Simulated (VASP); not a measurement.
## Zr: electric field gradients with LDA

The system is Zr.

```
CELL_PARAMETERS angstrom
-1.82810 1.82810 1.81000
1.82810 -1.82810 1.81000
1.82810 1.82810 -1.81000
ATOMIC_POSITIONS crystal
Zr 0.00000 0.00000 0.00000
```

This cell differs from its parent crystal: equal xx and yy strain of +1 %.

* Program: VASP 6.6.1
* Task: electric field gradients
* Functional: LDA
* Potentials or basis: VASP PAW LDA potentials, release 64 (Zr_sv)
* Cutoff: 520 eV
* k mesh: 16 × 16 × 16
* Occupations: fermi-dirac, width 0.03 eV
* Spin: no spin polarisation
* Dipole correction: no
* Further INCAR settings: ALGO = Normal; EDIFF = 1e-08; NBANDS = 12

```json
{"Pressure": "-10.8 GPa", "Band gap on the k mesh": "zero (bands 6 and 7 overlap by 1.73 eV)", "Largest electric field gradient by atom": "Zr +0.8 V/Å²"}
```

Stress tensor (GPa, compression positive):
```
-10.67   0.00   0.00
  0.00 -10.67   0.00
  0.00   0.00 -10.93
```

Levels at points of the mesh, in eV from the Fermi level:
```tsv
k point	band 4	band 5	band 6	band 7	band 8	band 9
(0.00, 0.00, 0.00)	-26.00	-5.28	0.99	1.08	1.08	3.37
(0.50, 0.00, 0.00)	-26.01	-2.68	-0.67	1.54	3.43	4.07
(0.50, 0.50, 0.00)	-26.00	-2.68	-0.57	1.48	3.31	4.00
(0.50, 0.50, 0.50)	-26.59	-2.39	-2.37	5.36	5.36	5.39
```

Electric field gradients, principal values (V/Å²):
```tsv
atom	least	middle	greatest (by size)
1 Zr	-0.425	-0.425	0.850
```

Run time: 23 s on 1 thread of Intel(R) Xeon(R) 6975P-C (Granite Rapids) (shared host), peak memory 0.2 GiB.

Caveat: the cell differs from its parent crystal (equal xx and yy strain of +1 %); the cell stands under tension; without QUAD_EFG the Cq values of the log hold for a quadrupole moment of 1 mb, not for the nuclei.
